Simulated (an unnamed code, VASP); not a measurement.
**Two plane-wave programs on SiO2**

```
CELL_PARAMETERS angstrom
4.92937 0.00000 0.00000
-2.46468 4.26896 0.00000
0.00000 0.00000 5.47631
ATOMIC_POSITIONS crystal
Si 0.46973 0.00000 0.66667
Si 0.00000 0.46973 0.33333
Si 0.53027 0.53027 0.00000
O 0.41354 0.26758 0.78558
O 0.73242 0.14596 0.45225
O 0.85404 0.58646 0.11891
O 0.26758 0.41354 0.21442
O 0.14596 0.73242 0.54775
O 0.58646 0.85404 0.88109
```

Alike in both runs: task relaxation of the atoms; functional PBE; k mesh 5 × 5 × 4; no spin polarisation.

|  | VASP | unnamed code |
| --- | --- | --- |
| version | VASP 6.6.1 | unnamed code |
| potentials or method | VASP PAW PBE potentials, release 64 (Si, O) | scalar-relativistic, plane waves, PAW |
| plane-wave cutoff (eV) | 520 | 420 |
| occupations | gaussian, width 0.01 eV | fixed |
| valence electrons in the cell | 48 | 48 |

```csv
,VASP,unnamed code,unnamed code less VASP
"gap on the k mesh at the Fermi level, each at its own relaxed structure (eV)",5.81,5.81,0.000
```

The unnamed code's warnings: stress scf threshold loose.

Run times:

- unnamed code: 11 s of wall time on 4 threads of an Arm Neoverse V1, started by `dft run input.yaml --threads 4 --pin off --max-ram 16384MiB --backend cpu --events-out ev --progress --plain --runs-dir out`.

Each run was timed once on a shared host, so it is rough. The unnamed code's time covers its whole relaxation, of 6 steps. The unnamed code was a development build.
